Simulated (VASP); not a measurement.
A run of VASP 6.6.1:

The input INCAR:

```
SYSTEM = Al5Si
PREC = Accurate
ENCUT = 520
EDIFF = 1E-6
ISMEAR = -1
SIGMA = 0.08
LREAL = .FALSE.
LASPH = .TRUE.
NELM = 80
ALGO = Normal
ISIF = 2
LWAVE = .FALSE.
LCHARG = .FALSE.
LDIPOL = .TRUE.
IDIPOL = 3
DIPOL = 0.5 0.5 0.500
GGA = PE
NBANDS = 18
```

KPOINTS

```
Automatic mesh
0
G
  14 14 1
  0 0 0
```

The input POSCAR:

```
Al5Si
1.0
    2.8574853682      0.0000000000      0.0000000000
    0.0000000000      2.8574853682      0.0000000000
    0.0000000000      0.0000000000     26.1027000000
Si Al
1 5
Direct
    0.2500000000      0.2500000000      0.3046289729
    0.7500000000      0.7500000000      0.3834679539
    0.2500000000      0.2500000000      0.4612594304
    0.7500000000      0.7500000000      0.5387405689
    0.2500000000      0.2500000000      0.6165320451
    0.7500000000      0.7500000000      0.6953710288
```

Potentials or basis: VASP PAW PBE potentials, release 64 (Si, Al).

The run is started by

```sh
$ cat potpaw_PBE.64/Si/POTCAR potpaw_PBE.64/Al/POTCAR > POTCAR
$ mpirun -np 1 vasp_std > vasp.out
```

Hardware: 1 thread of AMD EPYC 9R45 96-Core Processor (Zen 5), with other jobs on the host.

Problem. How long does it take, and how much memory?

Solution. Run time: 2.6 min on 1 thread of AMD EPYC 9R45 96-Core Processor (Zen 5), with other jobs on the host, peak memory 0.34 GiB. Counts: scf iterations 25, k points 36.
